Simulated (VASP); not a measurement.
Wanted: the native input for a VASP 6.6.1 run.

| Item | Value |
| --- | --- |
| Task | relaxation of cell and atoms |
| Functional | PBE |
| Potentials or basis | VASP PAW PBE potentials, release 64 (Zn, Se) |
| Cutoff | 600 eV |
| k mesh | 8 × 8 × 8 |
| Occupations | gaussian, width 0.02 eV |
| Spin | no spin polarisation |
| Dipole correction | no |
| Further INCAR settings | ALGO = Normal; EDIFF = 1e-07; IBRION = 2; EDIFFG = -0.01; NSW = 80; ISIF = 3 |

The structure of Zn2Se lies in POSCAR:

```
Zn2Se
1.0
    0.0000000000      3.1393806403      3.1393806403
    3.1393806403      0.0000000000      3.1393806403
    3.1393806403      3.1393806403      0.0000000000
Zn Se
2 1
Direct
    0.7500000000      0.7500000000      0.7500000000
    0.5000000000      0.5000000000      0.5000000000
    0.0000000000      0.0000000000      0.0000000000
```

These files were run (other wordings do the same):

INCAR

```
SYSTEM = Zn2Se
ALGO = Normal
EDIFF = 1E-7
EDIFFG = -0.01
ENCUT = 600
GGA = PE
IBRION = 2
ISIF = 3
ISMEAR = 0
LASPH = .TRUE.
LCHARG = .FALSE.
LREAL = .FALSE.
LWAVE = .FALSE.
NELM = 100
NSW = 80
PREC = Accurate
SIGMA = 0.02
```

KPOINTS

```
k-points
0
G
  8 8 8
  0 0 0
```

Potentials or basis: VASP PAW PBE potentials, release 64 (Zn, Se).

Launch:

```bash
$ cat potpaw_PBE.64/Zn/POTCAR potpaw_PBE.64/Se/POTCAR > POTCAR
$ mpirun -np 1 vasp_std > vasp.out
```

Results of the run:

| Property | Result |
| --- | --- |
| Relaxed volume | 20.78 Å³/atom |
| Relaxed cell | a = 4.451 Å, b = 4.451 Å, c = 4.451 Å, α = 60.00°, β = 60.00°, γ = 60.00° |
| Space group after relaxing (to 0.05 Å) | F-43m (No. 216) |
| Energy gained by relaxing | 0.2 meV/atom |
| Ionic steps | 2 |
| Pressure after relaxing | 0.0 GPa |
| Band gap on the k mesh | 0.58 eV, indirect (least direct gap 0.58 eV) |

Wall time 36 s on 1 thread of Intel(R) Xeon(R) 6975P-C (Granite Rapids), with other jobs on the host, peak memory 0.23 GiB.
